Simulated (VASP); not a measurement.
Here is a VASP 6.6.1 calculation.

File INCAR:

```
SYSTEM = Ta
ALGO = Normal
DIPOL = 0.5 0.5 0.500
EDIFF = 1E-6
ENCUT = 520
IDIPOL = 3
ISIF = 2
ISMEAR = -1
LASPH = .True.
LCHARG = .False.
LDIPOL = .True.
LREAL = .False.
LWAVE = .False.
NBANDS = 24
NELM = 60
PREC = Accurate
SIGMA = 0.1
```

Contents of KPOINTS:

```
k-points
0
Gamma
  15 15 1
  0 0 0
```

POSCAR

```
Ta
1.0
    2.8181880382      0.0000000000      0.0000000000
   -0.9393960127      2.6570131632      0.0000000000
    0.0000000000      0.0000000000     20.6021000000
Ta
3
Direct
    0.0000000000      0.0000000000      0.3883103714
    0.5000000000      0.5000000000      0.5000000000
    0.0000000000      0.0000000000      0.6116896286
```

Potentials or basis: VASP PAW LDA potentials, release 64 (Ta_pv).

Run with:

```bash
$ cat potpaw_LDA.64/Ta_pv/POTCAR > POTCAR
$ mpirun -np 1 vasp_std > vasp.out
```

(1) Estimate the band gap on the k mesh.

(2) Estimate the largest force.

## Answers

(1) zero (an odd number of electrons rules out a gap without spin polarisation).

(2) 0.433 eV/Å.

Caveat: spin-orbit coupling is left out, which moves the levels of the heavy elements.

Timing: the LDA single point behind this (3 atoms in its input) took 4.8 min on one MPI rank of Intel Xeon Platinum 8259CL (Skylake/Cascade Lake). The host was shared with other jobs.
